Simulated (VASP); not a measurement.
Rb:

```
Rb
1.0
    -2.79250    2.79250    2.79250
     2.79250   -2.79250    2.79250
     2.79250    2.79250   -2.79250
Rb
1
Direct
  0.00000 0.00000 0.00000
```

| Property | Result |
| --- | --- |
| Program | VASP 6.6.1 |
| Task | relaxation of cell and atoms |
| Functional | LDA |
| Potentials or basis | VASP PAW LDA potentials, release 64 (Rb_sv) |
| Cutoff | 500 eV |
| k mesh | 8 × 8 × 8 |
| Occupations | fermi-dirac, width 0.1 eV |
| Spin | no spin polarisation |

At the start: pressure -0.3 GPa; volume 87.10 Å³/atom.

Q: How do energy, volume and symmetry change on relaxing?

A: Over 4 steps the energy falls by 10.3 meV/atom and the volume is 77.73 Å³/atom (-10.8 %); space group Im-3m (No. 229, to 0.1 Å) before and after.

Step by step:
```
step  energy change (eV)  largest force (eV/Å)  pressure (GPa)  volume (Å³)
   1              0.0000                0.0000           -0.33        87.10
   2             -0.0041                0.0000           -0.26        84.89
   3             -0.0100                0.0000           -0.06        79.28
   4             -0.0103                0.0000            0.00        77.73
```

Final structure:
```cif
data_structure
_symmetry_space_group_name_H-M 'P 1'
_symmetry_Int_Tables_number 1
_cell_length_a 4.6565
_cell_length_b 4.6565
_cell_length_c 4.6565
_cell_angle_alpha 109.471
_cell_angle_beta 109.471
_cell_angle_gamma 109.471
_cell_volume 77.73
loop_
_atom_site_label
_atom_site_type_symbol
_atom_site_fract_x
_atom_site_fract_y
_atom_site_fract_z
_atom_site_occupancy
Rb1 Rb 0.00000 0.00000 0.00000 1
```

Run time: the LDA cell relaxation behind this needed 45 s on one MPI rank of Intel Xeon 8481C. Command: `mpirun -np 1 vasp_std > vasp.out`. The host was shared with other jobs, which can slow a run.
